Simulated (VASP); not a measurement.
Set up this calculation in VASP 6.6.1, as the native input.

- Task: single point
- Functional: PBE
- Potentials or basis: VASP PAW PBE potentials, release 64 (Mg, Sb, Bi_d)
- Cutoff: 520 eV
- k mesh: 6 × 6 × 4
- Occupations: fermi-dirac, width 0.02 eV
- Spin: no spin polarisation
- Dipole correction: no
- Further INCAR settings: ALGO = Normal; EDIFF = 1e-06; NBANDS = 21

The structure of Mg3BiSb lies in POSCAR:

```
Mg3BiSb
1.0
    4.7450202927      0.0000000000      0.0000000000
   -2.3725101464      4.1093081149      0.0000000000
    0.0000000000      0.0000000000      7.4936967350
Mg Sb Bi
3 1 1
Direct
    0.0000000000      0.0000000000      0.0056903619
    0.3333333333      0.6666666667      0.3652097294
    0.6666666667      0.3333333333      0.6252014709
    0.6666666667      0.3333333333      0.2248053947
    0.3333333333      0.6666666667      0.7790930431
```

These files were run (other wordings do the same):

INCAR

```
PREC     = Accurate       # precision mode
ENCUT    = 520            # plane-wave cutoff, eV
EDIFF    = 1E-6           # SCF threshold, eV
ISMEAR   = -1             # smearing method
SIGMA    = 0.02           # smearing width, eV
LREAL    = False          # projectors in reciprocal space
LASPH    = True           # aspherical terms in the spheres
NELM     = 100            # most SCF steps
ALGO     = Normal         # electronic algorithm
ISIF     = 2              # what is computed and relaxed
LWAVE    = False          # write WAVECAR
LCHARG   = False          # write CHGCAR
GGA      = PE             # functional
NBANDS   = 21             # bands
```

KPOINTS

```
regular mesh
0
Gamma
  6 6 4
```

Potentials or basis: VASP PAW PBE potentials, release 64 (Mg, Sb, Bi_d).

Command:

```bash
$ cat potpaw_PBE.64/Mg/POTCAR potpaw_PBE.64/Sb/POTCAR potpaw_PBE.64/Bi_d/POTCAR > POTCAR
$ mpirun -np 1 vasp_std > vasp.out
```

It gave:

- Pressure: -2.2 GPa
- Largest force: 0.104 eV/Å
- Band gap on the k mesh: 0.18 eV (least direct gap 0.26 eV)

Caveat: spin-orbit coupling is left out, which moves the levels of the heavy elements.

It took 48 s on 1 thread of Oxide Virtual Turin-like Processor, on a shared host, peak memory 0.27 GiB.
